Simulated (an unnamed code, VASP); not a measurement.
# InP: VASP beside the unnamed code

File INCAR:

```
PREC = Accurate ; ENCUT = 500
EDIFF = 1E-6 ; ISMEAR = 0
SIGMA = 0.1 ; LREAL = F
LASPH = T ; NELM = 120
ALGO = Normal ; ISIF = 2
LWAVE = F ; LCHARG = F
GGA = CA ; NBANDS = 16
GGA_COMPAT = F
```

The input KPOINTS:

```
regular mesh
0
Gamma
  6 6 6
```

Contents of POSCAR:

```
InP
1.0
    0.0000000000      2.9450000000      2.9450000000
    2.9450000000      0.0000000000      2.9450000000
    2.9450000000      2.9450000000      0.0000000000
In P
1 1
Direct
    0.0000000000      0.0000000000      0.0000000000
    0.2500000000      0.2500000000      0.2500000000
```

Input for the unnamed code:

```yaml
crystal:
  lattice:
    - [0.0, 2.945, 2.945]
    - [2.945, 0.0, 2.945]
    - [2.945, 2.945, 0.0]
  atoms:
    - { symbol: In, position: [0.0, 0.0, 0.0] }
    - { symbol: P, position: [0.25, 0.25, 0.25] }
basis:
  ecutwfc: 420
kpoints:
  mp_grid: { grid: [6, 6, 6] }
hamiltonian:
  xc: lda
  pseudopotentials: { kind: paw, paw: { folder: soft_1 } }
scf:
  occupations: { method: gaussian, width: 0.1 }
output:
  forces: true
  stress: true
  eigenvalues: true
```

Alike in both runs: task single point; functional LDA; k mesh 6 × 6 × 6; occupations gaussian, width 0.1 eV; no spin polarisation.

|  | VASP | unnamed code |
| --- | --- | --- |
| version | VASP 6.6.1 | unnamed code |
| potentials or method | VASP PAW LDA potentials, release 64 (In_d, P) | scalar-relativistic, plane waves, PAW |
| plane-wave cutoff (eV) | 500 | 420 |
| valence electrons in the cell | 18 | 18 |

```csv
,VASP,unnamed code,unnamed code less VASP
gap on the k mesh at the Fermi level (eV),0.43,0.40,-0.031
least direct gap on the mesh (eV),0.43,0.40,-0.031
pressure (GPa),-2.1,-2.2,-0.02
```

The unnamed code warns that its potentials were made for another functional, while VASP's fit it. LDA's correlation is that of Perdew and Zunger in VASP and of Perdew and Wang (1992) in the unnamed code.

How long it took:

|  | VASP | unnamed code |
| --- | --- | --- |
| wall time | not given | 0.54 s |
| run on | 1 core | 4 threads |
| processor | AMD EPYC 7R43 (Zen 3) | Arm Neoverse V1 |
| launch command | `mpirun -np 1 vasp_std > vasp.out` | `dft run input.yaml --threads 4 --pin off --max-ram 10240MiB --backend cpu --events-out ev --progress --plain --runs-dir out` |

Each time is that of a single run on a shared host, so it is rough. A time includes anything else that the run computed. The unnamed code was a development build. These times show the scale of the cost.
